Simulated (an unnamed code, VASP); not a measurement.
**Two plane-wave programs on BTe**

File INCAR:

```
SYSTEM = BTe
PREC = Accurate
ENCUT = 500
EDIFF = 1E-6
ISMEAR = -1
SIGMA = 0.0256
LREAL = .FALSE.
LASPH = .TRUE.
NELM = 120
ALGO = Normal
ISIF = 2
LWAVE = .FALSE.
LCHARG = .FALSE.
GGA = PE
NBANDS = 28
GGA_COMPAT = .FALSE.
```

Contents of KPOINTS:

```
Automatic mesh
0
G
  7 7 7
  0 0 0
```

The input POSCAR:

```
BTe
1.0
    5.2024770000      0.0000000000      0.0000000000
    0.0000000000      5.2024770000      0.0000000000
    0.0000000000      0.0000000000      5.2024770000
Te B
4 4
Direct
    0.1360000000      0.1360000000      0.1360000000
    0.3640000000      0.8640000000      0.6360000000
    0.6360000000      0.3640000000      0.8640000000
    0.8640000000      0.6360000000      0.3640000000
    0.8460000000      0.8460000000      0.8460000000
    0.6540000000      0.1540000000      0.3460000000
    0.3460000000      0.6540000000      0.1540000000
    0.1540000000      0.3460000000      0.6540000000
```

Input for the unnamed code:

```yaml
crystal:
  lattice:
    - [5.202477, 0.0, 0.0]
    - [0.0, 5.202477, 0.0]
    - [0.0, 0.0, 5.202477]
  atoms:
    - { symbol: Te, position: [0.136, 0.136, 0.136] }
    - { symbol: Te, position: [0.364, 0.864, 0.636] }
    - { symbol: Te, position: [0.636, 0.364, 0.864] }
    - { symbol: Te, position: [0.864, 0.636, 0.364] }
    - { symbol: B, position: [0.846, 0.846, 0.846] }
    - { symbol: B, position: [0.654, 0.154, 0.346] }
    - { symbol: B, position: [0.346, 0.654, 0.154] }
    - { symbol: B, position: [0.154, 0.346, 0.654] }
  symmetry: { tolerance: 0.0003 }
kpoints:
  mp_grid: { grid: [7, 7, 7], shift: [0, 0, 0] }
  band_path:
    path:
      - [0.0, 0.0, 0.0]
      - [0.0, 0.5, 0.0]
      - [0.5, 0.5, 0.0]
      - [0.0, 0.0, 0.0]
      - [0.5, 0.5, 0.5]
      - [0.0, 0.5, 0.0]
      - [0.5, 0.5, 0.5]
      - [0.5, 0.5, 0.0]
      - [0.5, 0.0, 0.0]
    npoints: 7
magnetization:
  spin_polarized: false
scf:
  occupations: { method: fermi_dirac, width: 0.0256 }
  lower_state_search: "off"
  max_iter: 200
hamiltonian:
  pseudopotentials: { kind: paw }
  xc: pbe
basis:
  ecutwfc: 420
  fft_grid_basis: typed
output:
  forces: true
  stress: true
  eigenvalues: true
  bader: true
  populations: true
  elf: true
  write_potential: true
  volumetric_format: npy
  dos:
    e_range: [-12, 8]
    de: 0.05
    projected: { site_lists: { B: [B], Te: [Te] } }
checkpoint:
  read: saved_state
```

Alike in both runs: task single point; functional PBE; k mesh 7 × 7 × 7; occupations fermi-dirac, width 0.0256 eV; no spin polarisation.

|  | VASP | unnamed code |
| --- | --- | --- |
| version | VASP 6.6.1 | unnamed code |
| potentials or method | VASP PAW PBE potentials, release 64 (Te, B) | PAW plane waves |
| plane-wave cutoff (eV) | 500 | 420 |
| valence electrons in the cell | 36 | 76 |

VASP gave:

```
pressure (GPa)                     : 1.4
rms of the force components (eV/Å) : 0.199
```

Which values does the unnamed code return?

Pressure (GPa): 1.5; rms of the force components (eV/Å): 0.198.

Atom by atom the forces differ by 0.001 eV/Å (rms over components). VASP's potentials hold 36 valence electrons a cell and the unnamed code's 76, so a difference there can come from the potentials and not from the codes.

Neither program's run includes spin-orbit coupling.
